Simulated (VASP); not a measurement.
Wanted: the native input for a VASP 6.6.1 run.

```yaml
Task: relaxation of the atoms
Functional: PBEsol
Potentials_or_basis: VASP PAW PBE potentials, release 64 (Ga_d, P)
Cutoff: 450 eV
k_mesh: 9 × 9 × 9
Occupations: gaussian, width 0.02 eV
Spin: no spin polarisation
Dipole_correction: no
Further_INCAR_settings: ALGO = Normal; EDIFF = 1e-07; IBRION = 2; EDIFFG = -0.002; NSW = 60
```

The structure of GaP lies in POSCAR:

```
GaP
1.0
    0.0435075976      2.7219440733      2.7219440733
    2.7219440733      0.0435075976      2.7219440733
    2.7219440733      2.7219440733      0.0435075976
Ga P
1 1
Direct
    0.0000000000      0.0000000000      0.0000000000
    0.2500000000      0.2500000000      0.2500000000
```

This cell differs from its parent crystal: strained cell.

One way to write it, as run:

INCAR

```
PREC = Accurate
ENCUT = 450
EDIFF = 1E-7
ISMEAR = 0
SIGMA = 0.02
LREAL = F
LASPH = T
NELM = 120
ALGO = Normal
ISIF = 2
LWAVE = F
LCHARG = F
GGA = PS
IBRION = 2
NSW = 60
EDIFFG = -0.002
GGA_COMPAT = F
NELMIN = 4
```

KPOINTS

```
regular mesh
0
Gamma
  9 9 9
```

Potentials or basis: VASP PAW PBE potentials, release 64 (Ga_d, P).

The run is started by

```sh
$ cat potpaw_PBE.64/Ga_d/POTCAR potpaw_PBE.64/P/POTCAR > POTCAR
$ mpirun -np 1 vasp_std > vasp.out
```

It gave:

```
Energy gained by relaxing : 1.2 meV/atom
Ionic steps               : 3
Pressure after relaxing   : 1.7 GPa
Band gap on the k mesh    : 1.31 eV (least direct gap 1.87 eV)
```

Caveat: the cell differs from its parent crystal (strained cell); the PAW data sets were made with another functional, which shifts forces and pressure a little.

Run time: 75 s on 1 thread of Oxide Virtual Turin-like Processor (shared host), peak memory 0.15 GiB.
